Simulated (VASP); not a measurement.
The system is Ta.

```xyz
1
Lattice="-1.6400 1.6400 1.6400 1.6400 -1.6400 1.6400 1.6400 1.6400 -1.6400" Properties=species:S:1:pos:R:3 pbc="T T T"
Ta    0.0000    0.0000    0.0000
```

| Quantity | Value |
| --- | --- |
| Program | VASP 6.6.1 |
| Task | relaxation of cell and atoms |
| Functional | PBE |
| Potentials or basis | VASP PAW PBE potentials, release 64 (Ta_pv) |
| Cutoff | 500 eV |
| k mesh | 18 × 18 × 18 |
| Occupations | gaussian, width 0.1 eV |
| Spin | no spin polarisation |

At the start: pressure 7.5 GPa; volume 17.64 Å³/atom.

Q: How do energy, volume and symmetry change on relaxing?

A: Over 4 steps the energy falls by 14.5 meV/atom and the volume is 18.29 Å³/atom (+3.6 %); space group Im-3m (No. 229, to 0.1 Å) before and after.

The path:
| step | energy change (eV) | largest force (eV/Å) | pressure (GPa) | volume (Å³) |
| --- | --- | --- | --- | --- |
| 1 | 0.0000 | 0.0000 | 7.45 | 17.64 |
| 2 | 0.0549 | 0.0000 | -13.55 | 19.82 |
| 3 | -0.0145 | 0.0000 | -0.18 | 18.30 |
| 4 | -0.0145 | 0.0000 | -0.01 | 18.29 |

Final structure:
```cif
data_structure
_symmetry_space_group_name_H-M 'P 1'
_symmetry_Int_Tables_number 1
_cell_length_a 2.8747
_cell_length_b 2.8747
_cell_length_c 2.8747
_cell_angle_alpha 109.471
_cell_angle_beta 109.471
_cell_angle_gamma 109.471
_cell_volume 18.29
loop_
_atom_site_label
_atom_site_type_symbol
_atom_site_fract_x
_atom_site_fract_y
_atom_site_fract_z
_atom_site_occupancy
Ta1 Ta 0.00000 0.00000 0.00000 1
```

Timing: the PBE cell relaxation behind this took 42 s on one MPI rank of Intel Xeon 8481C. The command was `mpirun -np 1 vasp_std > vasp.out`. The host was shared, so the time is rough.
